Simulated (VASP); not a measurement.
# LaSeBr in VASP: notebook

LaSeBr is run at these levels: PBE+D3(BJ); tasks: single point.

Everything below comes from runs of VASP 6.6.1. Logs are shortened: lines on timing, memory, paths and dates and some standing lists are left out, and cuts for length are marked.

### 1 The cell of the first run

The cell holds a slab with vacuum, 3 atoms: a = 4.203 Å, b = 4.203 Å, c = 32.000 Å, α = 90.00°, β = 90.00°, γ = 120.00°.

### 2 Single point, PBE+D3(BJ)

File INCAR:

```
PREC     = Accurate       # precision mode
ENCUT    = 400            # plane-wave cutoff, eV
EDIFF    = 1E-6           # SCF threshold, eV
ISMEAR   = 0              # smearing method
SIGMA    = 0.1            # smearing width, eV
LREAL    = False          # projectors in reciprocal space
LASPH    = True           # aspherical terms in the spheres
NELM     = 200            # most SCF steps
ALGO     = Normal         # electronic algorithm
ISIF     = 2              # what is computed and relaxed
LWAVE    = False          # write WAVECAR
LCHARG   = False          # write CHGCAR
LDIPOL   = True         
IDIPOL   = 3            
DIPOL    = 0.5 0.5 0.500
GGA      = PE             # functional
IVDW     = 12             # dispersion correction
NBANDS   = 19             # bands
GGA_COMPAT= False        
LMAXMIX  = 6              # l up to which the mixer works
NELMDL   = -8
```

File KPOINTS:

```
regular mesh
0
Gamma
  6 6 1
```

File POSCAR:

```
LaSeBr
1.0
    4.2029222400      0.0000000000      0.0000000000
   -2.1014611200      3.6398374300      0.0000000000
    0.0000000000      0.0000000000     32.0000000000
La Se Br
1 1 1
Direct
    0.0000000000      0.0000000000      0.5000000000
    0.3333333333      0.6666666667      0.5604075306
    0.3333333333      0.6666666667      0.4395924694
```

Potentials or basis: VASP PAW PBE potentials, release 64 (La, Se, Br).

The run is started by

```bash
$ cat potpaw_PBE.64/La/POTCAR potpaw_PBE.64/Se/POTCAR potpaw_PBE.64/Br/POTCAR > POTCAR
$ mpirun -np 1 vasp_std > vasp.out
```

OUTCAR:

```text
PREC = Accurate
   ENCUT = 400
   EDIFF = 1E-6
   ISMEAR = 0
   LREAL = False
   LASPH = True
   NELM = 200
   ISIF = 2
   GGA = PE
   IVDW = 12
   NELMDL = -8
 IVDW          = 12

 ion  position               nearest neighbor table
   1  0.000  0.000  0.500-   2 3.10   3 3.10   2 3.10   3 3.10   2 3.10   3 3.10
   2  0.333  0.667  0.560-   1 3.10   1 3.10   1 3.10
   3  0.333  0.667  0.440-   1 3.10   1 3.10   1 3.10

  LATTYP: Found a hexagonal cell.
 ALAT       =     4.2029222400
 C/A-ratio  =     7.6137501892

  Lattice vectors:

 A1 = (   4.2029222400,   0.0000000000,   0.0000000000)
 A2 = (  -2.1014611200,   3.6398374300,   0.0000000000)
 A3 = (   0.0000000000,   0.0000000000,  32.0000000000)

Analysis of symmetry for initial positions (statically):
=====================================================================
 Subroutine PRICEL returns:
 Original cell was already a primitive cell.

 Routine SETGRP: Setting up the symmetry group for a
 hexagonal supercell.

 Subroutine GETGRP returns: Found  6 space group operations
 (whereof  6 operations were pure point group operations)
 out of a pool of 24 trial point group operations.

The static configuration has the point symmetry C_3v.

Analysis of symmetry for dynamics (positions and initial velocities):
=====================================================================
 Subroutine PRICEL returns:
 Original cell was already a primitive cell.

 Routine SETGRP: Setting up the symmetry group for a
 hexagonal supercell.

 Subroutine GETGRP returns: Found  6 space group operations
 (whereof  6 operations were pure point group operations)
 out of a pool of 24 trial point group operations.

The dynamic configuration has the point symmetry C_3v.

 Subroutine INISYM returns: Found  6 space group operations
 (whereof  6 operations are pure point group operations),
 and found     1 'primitive' translations

----------------------------------------------------------------------------------------

                                     Primitive cell

  volume of cell :     489.5345

  direct lattice vectors                    reciprocal lattice vectors
     4.202922240  0.000000000  0.000000000     0.237929693  0.137368773  0.000000000
    -2.101461120  3.639837430  0.000000000     0.000000000  0.274737545  0.000000000
     0.000000000  0.000000000 32.000000000     0.000000000  0.000000000  0.031250000

  length of vectors
     4.202922240  4.202922240 32.000000000     0.274737545  0.274737545  0.031250000

  position of ions in fractional coordinates (direct lattice)
     0.000000000  0.000000000  0.500000000
     0.333333333  0.666666667  0.560407531
     0.333333333  0.666666667  0.439592469

  ion indices of the primitive-cell ions
   primitive index   ion index
                 1           1
                 2           2
                 3           3

----------------------------------------------------------------------------------------

 KPOINTS: regular mesh

Automatic generation of k-mesh.
 Grid dimensions read from file:
 generate k-points for:    6    6    1

 Generating k-lattice:

  Cartesian coordinates                     Fractional coordinates (reciprocal lattice)
     0.039654949  0.022894795  0.000000000     0.166666667  0.000000000  0.000000000
     0.000000000  0.045789591  0.000000000     0.000000000  0.166666667  0.000000000
     0.000000000  0.000000000  0.031250000     0.000000000  0.000000000  1.000000000

  Length of vectors
     0.045789591  0.045789591  0.031250000

  Shift w.r.t. Gamma in fractional coordinates (k-lattice)
     0.000000000  0.000000000  0.000000000

 Subroutine IBZKPT returns following result:
 ===========================================

 Found      7 irreducible k-points:

 Following reciprocal coordinates:
            Coordinates               Weight
  0.000000  0.000000  0.000000      1.000000
  0.166667  0.000000  0.000000      6.000000
  0.333333 -0.000000  0.000000      6.000000
  0.500000  0.000000  0.000000      3.000000
  0.166667  0.166667  0.000000      6.000000
  0.333333  0.166667  0.000000     12.000000
  0.333333  0.333333  0.000000      2.000000
   k-points           NKPTS =      7   k-points in BZ     NKDIM =      7   number of bands    NBANDS=     19
   number of dos      NEDOS =    301   number of ions     NIONS =      3
   total plane-waves  NPLWV = 164640
   dimension x,y,z NGX =    28 NGY =   28 NGZ =  210
   dimension x,y,z NGXF=    56 NGYF=   56 NGZF=  420
   ions per type =               1   1   1
   NGX,Y,Z   is equivalent  to a cutoff of  11.08, 11.08, 10.91 a.u.
   NGXF,Y,Z  is equivalent  to a cutoff of  22.15, 22.15, 21.82 a.u.
 SYSTEM =  unknown system
   PREC   = accura    normal or accurate (medium, high low for compatibility)
   ISTART =      0    job   : 0-new  1-cont  2-samecut
   ICHARG =      2    charge: 1-file 2-atom 10-const
   ISPIN  =      1    spin polarized calculation?
   LNONCOLLINEAR =      F non collinear calculations
   LSORBIT =      F    spin-orbit coupling
   LASPH  =      T    aspherical Exc in radial PAW
   ENCUT  =  400.0 eV  29.40 Ry    5.42 a.u.   6.85  6.85 52.18*2*pi/ulx,y,z
   NELM   =    200;   NELMIN=  2; NELMDL= -8     # of ELM steps
   EDIFF  = 0.1E-05   stopping-criterion for ELM
   LREAL  =      F    real-space projection
   EDIFFG = 0.1E-04   stopping-criterion for IOM
   NSW    =      0    number of steps for IOM
   IBRION =     -1    ionic relax: 0-MD 1-quasi-New 2-CG
   NFREE  =      0    steps in history (QN), initial steepest desc. (CG)
   ISIF   =      2    stress and relaxation
   ISYM   =      2    0-nonsym 1-usesym 2-fastsym
   POTIM  = 0.5000    time-step for ionic-motion
   TEBEG  =    0.0;   TEEND  =   0.0 temperature during run
   PSTRESS=    0.0 pullay stress
   NELECT =      24.0000    total number of electrons
   NUPDOWN=      -1.0000    fix difference up-down
   EMIN   =  10.00;   EMAX   =-10.00  energy-range for DOS
   EFERMI =   0.00;   METHOD = LEGACY
   ISMEAR =     0;   SIGMA  =   0.10  broadening in eV -4-tet -1-fermi 0-gaus
   EFERMI_NEDOS =   21; number of points for ismear=-14 and -15
   IALGO  =     38    algorithm
   IMIX   =      4    mixing-type and parameters
     AMIX     =   0.40;   BMIX     =  1.00
     AMIX_MAG =   1.60;   BMIX_MAG =  1.00
  volume/ion in A,a.u.               =     163.18      1101.18
  Fermi-wavevector in a.u.,A,eV,Ry     =   0.599171  1.132269  4.884572  0.359006
  Thomas-Fermi vector in A             =   1.650552
   LORBIT       =      0    0 simple, 1 ext, 2 COOP (PROOUT), +10 PAW based schemes
   GGA     = PE    functional components
   LHFCALC =     F    Hartree Fock is set to
   AEXX    =    0.0000 exact exchange contribution
   IVDW    =    12    specifies the selected vdW correction
   LEPSILON=     F    determine dielectric tensor
   LRPA    =     F    only Hartree local field effects (RPA)
 non-spin polarized calculation
 Gauss-broadening in eV      SIGMA  =   0.10
  energy-cutoff  :      400.00
  volume of cell :      489.53
 maximum number of plane-waves:      8958
 NGX is ok and might be reduce to    28
   NGX = 13   NGY = 13   NGZ =105

 dipolmoment           0.000000      0.000000     -0.000001 electrons x Angstroem

 number of electron      24.0000001 magnetization

 dipolmoment           0.000000      0.000000      0.152355 electrons x Angstroem

 Free energy of the ion-electron system (eV)
  ---------------------------------------------------
  ext. energy  EPLUGINS =         0.00000000
  ---------------------------------------------------
  free energy    TOTEN  =       -14.96721215 eV

  energy without entropy =      -14.96721215  energy(sigma->0) =      -14.96721215

 E-fermi :  -3.5682     XC(G=0):  -2.0983

 val. band max:       -4.1035117957   @ k =   0.0000   0.0000   0.0000
 cond. band min:      -2.6179720165   @ k =   0.3333  -0.0000   0.0000
 fundamental gap:      1.4855397793
 Fermi energy:        -3.5682275734

 k-point     1 :       0.0000    0.0000    0.0000
  band No.  band energies     occupation
      1     -36.4697      2.00000
      2     -20.5877      2.00000
      3     -20.0035      2.00000
      4     -20.0035      2.00000
      5     -18.8912      2.00000
      6     -14.5030      2.00000
[... 11 lines left out ...]
     18      -1.5288      0.00000
     19      -1.5106      0.00000

 k-point     2 :       0.1667    0.0000    0.0000
  band No.  band energies     occupation
      1     -36.4608      2.00000
      2     -20.5419      2.00000
      3     -20.1521      2.00000
      4     -20.0295      2.00000
      5     -18.8484      2.00000
      6     -14.4634      2.00000
[... 11 lines left out ...]
     18      -1.5330      0.00000
     19      -1.5114      0.00000

 k-point     3 :       0.3333   -0.0000    0.0000
  band No.  band energies     occupation
      1     -36.4428      2.00000
      2     -20.6126      2.00000
      3     -20.2050      2.00000
      4     -20.0807      2.00000
      5     -18.8442      2.00000
      6     -14.3833      2.00000
[... 11 lines left out ...]
     18      -1.5743      0.00000
     19      -1.4724      0.00000

 k-point     4 :       0.5000    0.0000    0.0000
  band No.  band energies     occupation
      1     -36.4338      2.00000
      2     -20.7169      2.00000
      3     -20.1288      2.00000
      4     -20.1060      2.00000
      5     -18.8754      2.00000
      6     -14.3426      2.00000
[... 11 lines left out ...]
     18      -1.5830      0.00000
     19      -1.5108      0.00000

 k-point     5 :       0.1667    0.1667    0.0000
  band No.  band energies     occupation
      1     -36.4473      2.00000
      2     -20.5553      2.00000
      3     -20.2193      2.00000
      4     -20.0949      2.00000
      5     -18.8317      2.00000
      6     -14.4021      2.00000
[... 11 lines left out ...]
     18      -1.5602      0.00000
     19      -1.5016      0.00000

 k-point     6 :       0.3333    0.1667    0.0000
  band No.  band energies     occupation
      1     -36.4338      2.00000
      2     -20.6652      2.00000
      3     -20.1856      2.00000
      4     -20.1222      2.00000
      5     -18.8585      2.00000
      6     -14.3374      2.00000
[... 11 lines left out ...]
     18      -1.5694      0.00000
     19      -1.5227      0.00000

 k-point     7 :       0.3333    0.3333    0.0000
  band No.  band energies     occupation
      1     -36.4293      2.00000
      2     -20.6507      2.00000
      3     -20.2850      2.00000
      4     -20.0794      2.00000
      5     -18.8637      2.00000
      6     -14.3105      2.00000
[... 11 lines left out ...]
     18      -1.5791      0.00000
     19      -1.5067      0.00000

------------------------ aborting loop because EDIFF is reached ----------------------------------------

 vacuum level on the upper side and lower side of the slab       (xc-potential included)         0.878        -0.890

 Edisp (eV)   -0.59547

 E8    (eV) :    -0.2960

  FORCE on cell =-STRESS in cart. coord.  units (eV):
  Direction    XX          YY          ZZ          XY          YZ          ZX
  --------------------------------------------------------------------------------------
  -------------------------------------------------------------------------------------
  Total      -1.27599    -1.27599    -3.87126    -0.00000    -0.00000     0.00000
  in kB      -4.17612    -4.17612   -12.67009    -0.00000    -0.00000     0.00000
  external pressure =       -7.01 kB  Pullay stress =        0.00 kB

 VOLUME and BASIS-vectors are now :
 -----------------------------------------------------------------------------
  energy-cutoff  :      400.00
  volume of cell :      489.53
      direct lattice vectors                 reciprocal lattice vectors
     4.202922240  0.000000000  0.000000000     0.237929693  0.137368773  0.000000000
    -2.101461120  3.639837430  0.000000000     0.000000000  0.274737545  0.000000000
     0.000000000  0.000000000 32.000000000     0.000000000  0.000000000  0.031250000

 POSITION                                       TOTAL-FORCE (eV/Angst)
 -----------------------------------------------------------------------------------
      0.00000      0.00000     16.00000         0.000000      0.000000      2.437155
     -0.00000      2.42656     17.93304         0.000000     -0.000000     -2.213434
     -0.00000      2.42656     14.06696        -0.000000      0.000000     -0.223720
 -----------------------------------------------------------------------------------
    total drift:                                0.000000     -0.000000     -0.002396

  FREE ENERGIE OF THE ION-ELECTRON SYSTEM (eV)
  ---------------------------------------------------
  free  energy   TOTEN  =       -15.5626782799 eV

  energy  without entropy=      -15.5626782799  energy(sigma->0) =      -15.56267828

 vacuum level on the upper side and lower side of the slab         2.785         0.983
```

Run time: 3.6 min. Hardware: 1 thread of Intel Xeon 8481C, shared host; peak memory 0.45 GiB.

Results:

| Quantity | Value |
| --- | --- |
| Free energy | -15.5627 eV |
| Largest force | 2.437 eV/Å |
| Band gap on the k mesh | 1.49 eV (least direct gap 1.53 eV) |
| Dispersion energy per atom | -0.198 eV |

Forces in eV/Å, atoms in the order of the input:
```
La   0.000  0.000  2.437
Se   0.000  0.000 -2.213
Br   0.000  0.000 -0.224
```

Caveat: spin-orbit coupling is left out, which moves the levels of the heavy elements.

(Continued in part 2 of 2.)
